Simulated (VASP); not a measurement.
The system is Ni.

```
Ni
1.0
     0.00000    1.82686    1.82686
     1.82686    0.00000    1.82686
     1.82686    1.82686    0.00000
Ni
1
Direct
  0.00000 0.00000 0.00000
```

Base run:

```yaml
Program: VASP 6.6.1
Functional: PBE
Potentials_or_basis: VASP PAW PBE potentials, release 64 (Ni)
Cutoff: 520 eV
k_mesh: 24 × 24 × 24
Occupations: gaussian, width 0.15 eV
Spin: collinear spin, ferromagnetic start
Starting_moments: "[0.375] μB"
Fixed_moment: 0.375 μB
```

Its results: pressure -17.3 GPa; site moments Ni +0.39 μB.

Problem. The run is repeated on the same cell with these changes: fixed moment from 0.375 μB to 0.625 μB; moments at the start from [0.38] to [0.62]. What comes out?

Solution. Pressure -16.7 GPa; site moments Ni +0.65 μB.

Caveats: the cell stands under tension; the total moment is fixed, so each spin has its own Fermi level and the state may be an excited one.

Time and hardware: of two timed runs behind this (PBE single point), the shorter took 59 s of wall time and the longer 60 s, on one MPI rank of Intel Xeon 6975P-C (Granite Rapids). Launch command: `mpirun -np 1 vasp_std > vasp.out`. The hosts were shared with other jobs, which can slow a run.
